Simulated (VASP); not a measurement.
# CoO (Fm-3m) in VASP: notebook

The runs below take CoO through relaxation of cell and atoms, single point, with PBEsol, PBEsol+D3(BJ), PBE+D4, PBE, HSE06.

Everything below comes from runs of VASP 6.6.1. Logs are shortened: lines on timing, memory, paths and dates and some standing lists are left out, and cuts for length are marked.

## (1) The cell of the first run

Symmetry: Fm-3m, No. 225, cubic system. The conventional cell has a = 4.263 Å, b = 4.263 Å, c = 4.263 Å, α = 90.00°, β = 90.00°, γ = 90.00°. Co (site symmetry m-3m) has 6 O at 2.13 Å within 2.8 Å. Within 2.8 Å of O (site symmetry m-3m) lie 6 Co at 2.13 Å.

## (2) Relaxation of cell and atoms, PBEsol, collinear spin, ferromagnetic start

Input file INCAR:

```
PREC = Accurate ; ENCUT = 700
EDIFF = 1E-7 ; ISMEAR = -1
SIGMA = 0.05 ; LREAL = F
LASPH = T ; NELM = 200
ALGO = Normal ; ISIF = 3
LWAVE = F ; LCHARG = F
ISPIN = 2 ; MAGMOM = 2 0
LORBIT = 11 ; LMAXMIX = 4
GGA = PS ; IBRION = 2
NSW = 60 ; EDIFFG = -0.01
GGA_COMPAT = F ; NELMIN = 4
```

Input file KPOINTS:

```
regular mesh
0
Gamma
  11 11 11
```

Input file POSCAR:

```
CoO
1.0
    0.0000000000      2.1315000000      2.1315000000
    2.1315000000      0.0000000000      2.1315000000
    2.1315000000      2.1315000000      0.0000000000
Co O
1 1
Direct
    0.0000000000      0.0000000000      0.0000000000
    0.5000000000      0.5000000000      0.5000000000
```

Potentials or basis: VASP PAW PBE potentials, release 64 (Co_sv, O).

Command:

```sh
> cat potpaw_PBE.64/Co_sv/POTCAR potpaw_PBE.64/O/POTCAR > POTCAR
> mpirun -np 1 vasp_std > vasp.out
```

OUTCAR:

```text
PREC = Accurate
   ENCUT = 700
   EDIFF = 1E-7
   ISMEAR = -1
   LREAL = F
   LASPH = T
   NELM = 200
   ISIF = 3
   ISPIN = 2
   LORBIT = 11
   GGA = PS
   IBRION = 2
   NSW = 60
   EDIFFG = -0.01
   NELMIN = 4

 ion  position               nearest neighbor table
   1  0.000  0.000  0.000-   2 2.13   2 2.13   2 2.13   2 2.13   2 2.13   2 2.13
   2  0.500  0.500  0.500-   1 2.13   1 2.13   1 2.13   1 2.13   1 2.13   1 2.13

  LATTYP: Found a face centered cubic cell.
 ALAT       =     4.2630000000

  Lattice vectors:

 A1 = (   0.0000000000,   2.1315000000,   2.1315000000)
 A2 = (   2.1315000000,   0.0000000000,   2.1315000000)
 A3 = (   2.1315000000,   2.1315000000,   0.0000000000)

Analysis of symmetry for initial positions (statically):
=====================================================================
 Subroutine PRICEL returns:
 Original cell was already a primitive cell.

 Routine SETGRP: Setting up the symmetry group for a
 face centered cubic supercell.

 Subroutine GETGRP returns: Found 48 space group operations
 (whereof 48 operations were pure point group operations)
 out of a pool of 48 trial point group operations.

The static configuration has the point symmetry O_h .

Analysis of symmetry for dynamics (positions and initial velocities):
=====================================================================
 Subroutine PRICEL returns:
 Original cell was already a primitive cell.

 Routine SETGRP: Setting up the symmetry group for a
 face centered cubic supercell.

 Subroutine GETGRP returns: Found 48 space group operations
 (whereof 48 operations were pure point group operations)
 out of a pool of 48 trial point group operations.

The dynamic configuration has the point symmetry O_h .

Analysis of structural, dynamic, and magnetic symmetry:
=====================================================================
 Subroutine PRICEL returns:
 Original cell was already a primitive cell.

 Routine SETGRP: Setting up the symmetry group for a
 face centered cubic supercell.

 Subroutine GETGRP returns: Found 48 space group operations
 (whereof 48 operations were pure point group operations)
 out of a pool of 48 trial point group operations.

The overall configuration has the point symmetry O_h .

 Subroutine INISYM returns: Found 48 space group operations
 (whereof 48 operations are pure point group operations),
 and found     1 'primitive' translations

----------------------------------------------------------------------------------------

                                     Primitive cell

  volume of cell :      19.3681

  direct lattice vectors                    reciprocal lattice vectors
     0.000000000  2.131500000  2.131500000    -0.234576589  0.234576589  0.234576589
     2.131500000  0.000000000  2.131500000     0.234576589 -0.234576589  0.234576589
     2.131500000  2.131500000  0.000000000     0.234576589  0.234576589 -0.234576589

  length of vectors
     3.014396208  3.014396208  3.014396208     0.406298571  0.406298571  0.406298571

  position of ions in fractional coordinates (direct lattice)
     0.000000000  0.000000000  0.000000000
     0.500000000  0.500000000  0.500000000

  ion indices of the primitive-cell ions
   primitive index   ion index
                 1           1
                 2           2

----------------------------------------------------------------------------------------

 KPOINTS: regular mesh

Automatic generation of k-mesh.
 Grid dimensions read from file:
 generate k-points for:   11   11   11

 Generating k-lattice:

  Cartesian coordinates                     Fractional coordinates (reciprocal lattice)
    -0.021325144  0.021325144  0.021325144     0.090909091  0.000000000  0.000000000
     0.021325144 -0.021325144  0.021325144     0.000000000  0.090909091  0.000000000
     0.021325144  0.021325144 -0.021325144     0.000000000  0.000000000  0.090909091

  Length of vectors
     0.036936234  0.036936234  0.036936234

  Shift w.r.t. Gamma in fractional coordinates (k-lattice)
     0.000000000  0.000000000  0.000000000

 Subroutine IBZKPT returns following result:
 ===========================================

 Found     56 irreducible k-points:

 Following reciprocal coordinates:
            Coordinates               Weight
  0.000000  0.000000  0.000000      1.000000
  0.090909  0.000000  0.000000      8.000000
  0.181818  0.000000  0.000000      8.000000
  0.272727  0.000000  0.000000      8.000000
  0.363636  0.000000  0.000000      8.000000
  0.454545  0.000000  0.000000      8.000000
[... 16 lines left out ...]
 -0.272727  0.181818  0.000000     24.000000
 -0.181818  0.181818  0.000000     12.000000
 [... further k-points ...]
   k-points           NKPTS =     56   k-points in BZ     NKDIM =     56   number of bands    NBANDS=     16
   number of dos      NEDOS =    301   number of ions     NIONS =      2
   total plane-waves  NPLWV =  21952
   dimension x,y,z NGX =    28 NGY =   28 NGZ =   28
   dimension x,y,z NGXF=    56 NGYF=   56 NGZF=   56
   ions per type =               1   1
   NGX,Y,Z   is equivalent  to a cutoff of  15.44, 15.44, 15.44 a.u.
   NGXF,Y,Z  is equivalent  to a cutoff of  30.88, 30.88, 30.88 a.u.
 SYSTEM =  unknown system
   PREC   = accura    normal or accurate (medium, high low for compatibility)
   ISTART =      0    job   : 0-new  1-cont  2-samecut
   ICHARG =      2    charge: 1-file 2-atom 10-const
   ISPIN  =      2    spin polarized calculation?
   LNONCOLLINEAR =      F non collinear calculations
   LSORBIT =      F    spin-orbit coupling
   LASPH  =      T    aspherical Exc in radial PAW
   ENCUT  =  700.0 eV  51.45 Ry    7.17 a.u.   6.50  6.50  6.50*2*pi/ulx,y,z
   NELM   =    200;   NELMIN=  4; NELMDL= -5     # of ELM steps
   EDIFF  = 0.1E-06   stopping-criterion for ELM
   LREAL  =      F    real-space projection
   EDIFFG = -.1E-01   stopping-criterion for IOM
   NSW    =     60    number of steps for IOM
   IBRION =      2    ionic relax: 0-MD 1-quasi-New 2-CG
   NFREE  =      1    steps in history (QN), initial steepest desc. (CG)
   ISIF   =      3    stress and relaxation
   ISYM   =      2    0-nonsym 1-usesym 2-fastsym
   POTIM  = 0.5000    time-step for ionic-motion
   TEBEG  =    0.0;   TEEND  =   0.0 temperature during run
   PSTRESS=    0.0 pullay stress
   NELECT =      23.0000    total number of electrons
   NUPDOWN=      -1.0000    fix difference up-down
   EMIN   =  10.00;   EMAX   =-10.00  energy-range for DOS
   EFERMI =   0.00;   METHOD = LEGACY
   ISMEAR =    -1;   SIGMA  =   0.05  broadening in eV -4-tet -1-fermi 0-gaus
   EFERMI_NEDOS =   21; number of points for ismear=-14 and -15
   IALGO  =     38    algorithm
   IMIX   =      4    mixing-type and parameters
     AMIX     =   0.40;   BMIX     =  1.00
     AMIX_MAG =   1.60;   BMIX_MAG =  1.00
  volume/ion in A,a.u.               =       9.68        65.35
  Fermi-wavevector in a.u.,A,eV,Ry     =   1.733626  3.276078 40.891759  3.005460
  Thomas-Fermi vector in A             =   2.807577
   LORBIT       =     11    0 simple, 1 ext, 2 COOP (PROOUT), +10 PAW based schemes
   GGA     = PS    functional components
   LHFCALC =     F    Hartree Fock is set to
   AEXX    =    0.0000 exact exchange contribution
   IVDW    =     0    specifies the selected vdW correction
   LEPSILON=     F    determine dielectric tensor
   LRPA    =     F    only Hartree local field effects (RPA)
 conjugate gradient relaxation of ions
 spin polarized calculation
  energy-cutoff  :      700.00
  volume of cell :       19.37
 maximum number of plane-waves:       869
 NGX is ok and might be reduce to    28

--------------------------------------- Ionic step        1  -------------------------------------------

 number of electron      23.0000015 magnetization       2.9532849

 Free energy of the ion-electron system (eV)
  ---------------------------------------------------
  ext. energy  EPLUGINS =         0.00000000
  ---------------------------------------------------
  free energy    TOTEN  =       -14.03820716 eV

  energy without entropy =      -14.00608230  energy(sigma->0) =      -14.02214473

------------------------ aborting loop because EDIFF is reached ----------------------------------------

  FORCE on cell =-STRESS in cart. coord.  units (eV):
  Direction    XX          YY          ZZ          XY          YZ          ZX
  --------------------------------------------------------------------------------------
  -------------------------------------------------------------------------------------
  Total       -1.4151163     -1.4151163     -1.4151163      0.0000000      0.0000000      0.0000000
  in kB     -117.0622049   -117.0622049   -117.0622049      0.0000000      0.0000000      0.0000000
  external PRESSURE =    -117.0622049 kB  Pullay stress =       0.0000000 kB

 VOLUME and BASIS-vectors are now :
 -----------------------------------------------------------------------------
  energy-cutoff  :      700.00
  volume of cell :       19.37
      direct lattice vectors                 reciprocal lattice vectors
     0.000000000  2.131500000  2.131500000    -0.234576589  0.234576589  0.234576589
     2.131500000  0.000000000  2.131500000     0.234576589 -0.234576589  0.234576589
     2.131500000  2.131500000  0.000000000     0.234576589  0.234576589 -0.234576589

 POSITION                                       TOTAL-FORCE (eV/Angst)
 -----------------------------------------------------------------------------------
      0.00000      0.00000      0.00000         0.000000      0.000000      0.000000
      2.13150      2.13150      2.13150         0.000000      0.000000     -0.000000
 -----------------------------------------------------------------------------------
    total drift:                                0.000000      0.000000      0.000000

  FREE ENERGIE OF THE ION-ELECTRON SYSTEM (eV)
  ---------------------------------------------------
  free  energy   TOTEN  =       -14.0382071558 eV

  energy  without entropy=      -14.0060823049  energy(sigma->0) =      -14.02214473

--------------------------------------- Ionic step        2  -------------------------------------------

 number of electron      23.0000007 magnetization       2.4924080

 E-fermi :  10.4226     XC(G=0): -13.5819

 val. band max:       10.4206200462   @ k =   0.2727   0.2727   0.0000
 cond. band min:      10.4268071221   @ k =  -0.2727   0.0909   0.0000
 fundamental gap:      0.0061870758
 Fermi energy:        10.4226113992

 spin component 1

 k-point     1 :       0.0000    0.0000    0.0000
  band No.  band energies     occupation
      1     -85.9479      1.00000
      2     -49.3409      1.00000
      3     -49.3409      1.00000
      4     -49.3409      1.00000
      5     -10.8712      1.00000
      6       6.6504      1.00000
[... 8 lines left out ...]
     15      27.2120      0.00000
     16      29.1002      0.00000
[... 955 lines left out ...]
 POSITION                                       TOTAL-FORCE (eV/Angst)
 -----------------------------------------------------------------------------------
      0.00000      0.00000      0.00000         0.000000     -0.000000      0.000000
      2.08190      2.08190      2.08190         0.000000      0.000000     -0.000000
 -----------------------------------------------------------------------------------
    total drift:                                0.000000      0.000000      0.000000

  FREE ENERGIE OF THE ION-ELECTRON SYSTEM (eV)
  ---------------------------------------------------
  free  energy   TOTEN  =       -14.0876693464 eV

  energy  without entropy=      -14.0554640713  energy(sigma->0) =      -14.07156671

--------------------------------------- Ionic step        4  -------------------------------------------

 number of electron      22.9999984 magnetization       2.7838205

 Free energy of the ion-electron system (eV)
  ---------------------------------------------------
  ext. energy  EPLUGINS =         0.00000000
  ---------------------------------------------------
  free energy    TOTEN  =       -14.08770167 eV

  energy without entropy =      -14.05560860  energy(sigma->0) =      -14.07165513

 E-fermi :   9.8562     XC(G=0): -13.3617

 val. band max:        9.8557169451   @ k =   0.4545   0.2727   0.0909
 cond. band min:       9.8716385765   @ k =   0.3636   0.1818   0.0000
 fundamental gap:      0.0159216314
 Fermi energy:         9.8561731901

 spin component 1

 k-point     1 :       0.0000    0.0000    0.0000
  band No.  band energies     occupation
      1     -86.7093      1.00000
      2     -50.0970      1.00000
      3     -50.0970      1.00000
      4     -50.0970      1.00000
      5     -11.0543      1.00000
      6       6.2847      1.00000
[... 8 lines left out ...]
     15      26.5340      0.00000
     16      28.2017      0.00000
[... 919 lines left out ...]
 POSITION                                       TOTAL-FORCE (eV/Angst)
 -----------------------------------------------------------------------------------
      0.00000      0.00000      0.00000        -0.000000     -0.000000     -0.000000
      2.08315      2.08315      2.08315         0.000000      0.000000      0.000000
 -----------------------------------------------------------------------------------
    total drift:                                0.000000      0.000000      0.000000

  FREE ENERGIE OF THE ION-ELECTRON SYSTEM (eV)
  ---------------------------------------------------
  free  energy   TOTEN  =       -14.0877016699 eV

  energy  without entropy=      -14.0556085955  energy(sigma->0) =      -14.07165513

 reached required accuracy - stopping structural energy minimisation

 total charge

# of ion       s       p       d       tot
------------------------------------------
    1        2.151   6.073   6.695  14.919
    2        1.547   3.434   0.000   4.981
--------------------------------------------------
tot          3.698   9.507   6.695  19.899

 magnetization (x)

# of ion       s       p       d       tot
------------------------------------------
    1        0.014   0.011   2.382   2.407
    2        0.031   0.249   0.000   0.280
--------------------------------------------------
tot          0.045   0.260   2.382   2.687
```

Wall time 3.6 min (1 thread of Intel Xeon Platinum 8259CL at 2.50GHz (Skylake/Cascade Lake), shared host); peak memory 0.2 GiB.

Results:

```
Free energy                                           : -14.0877 eV
Relaxed volume                                        : 9.04 Å³/atom
Relaxed cell                                          : a = 2.946 Å, b = 2.946 Å, c = 2.946 Å, α = 60.00°, β = 60.00°, γ = 60.00°
Space group after relaxing (to 0.1 Å)                 : Fm-3m (No. 225)
Energy gained by relaxing                             : 24.7 meV/atom
Ionic steps                                           : 4
Pressure after relaxing                               : 0.0 GPa
Net moment                                            : 2.78 μB per cell
Site moments                                          : Co +2.41; O +0.28 μB
Valence electrons inside the program's atomic spheres : Co 14.92; O 4.98
```

The path:
| step | energy change (eV) | largest force (eV/Å) | pressure (GPa) | volume (Å³) |
| --- | --- | --- | --- | --- |
| 1 | 0.0000 | 0.0000 | -11.71 | 19.37 |
| 2 | -0.0383 | 0.0000 | 5.00 | 17.45 |
| 3 | -0.0495 | 0.0000 | 0.33 | 18.05 |
| 4 | -0.0495 | 0.0000 | 0.01 | 18.08 |

Final structure:
```
Co O
1.0
     0.00000    2.08315    2.08315
     2.08315    0.00000    2.08315
     2.08315    2.08315    0.00000
Co O
1 1
Direct
  0.00000 0.00000 0.00000
  0.50000 0.50000 0.50000
```

Levels at points of the mesh, in eV from the Fermi level:
Spin up:
| k point | band 9 | band 10 | band 11 | band 12 | band 13 | band 14 | band 15 | band 16 |
| --- | --- | --- | --- | --- | --- | --- | --- | --- |
| (0.00, 0.00, 0.00) | -3.30 | -3.30 | -3.20 | -3.20 | -3.20 | 1.16 | 16.68 | 18.35 |
Spin down:
```tsv
k point	band 8	band 9	band 10	band 11	band 12	band 13
(0.00, 0.00, 0.00)	-3.02	-1.27	-1.27	-1.27	-0.24	-0.24
```

Caveat: the PAW data sets were made with another functional, which shifts forces and pressure a little; a cell with one magnetic atom can't hold antiferromagnetic order, which such compounds often take; semilocal functionals often make such compounds metallic where correlation or magnetic order opens a gap, which also shifts bond lengths.

(Continued in part 2 of 3.)
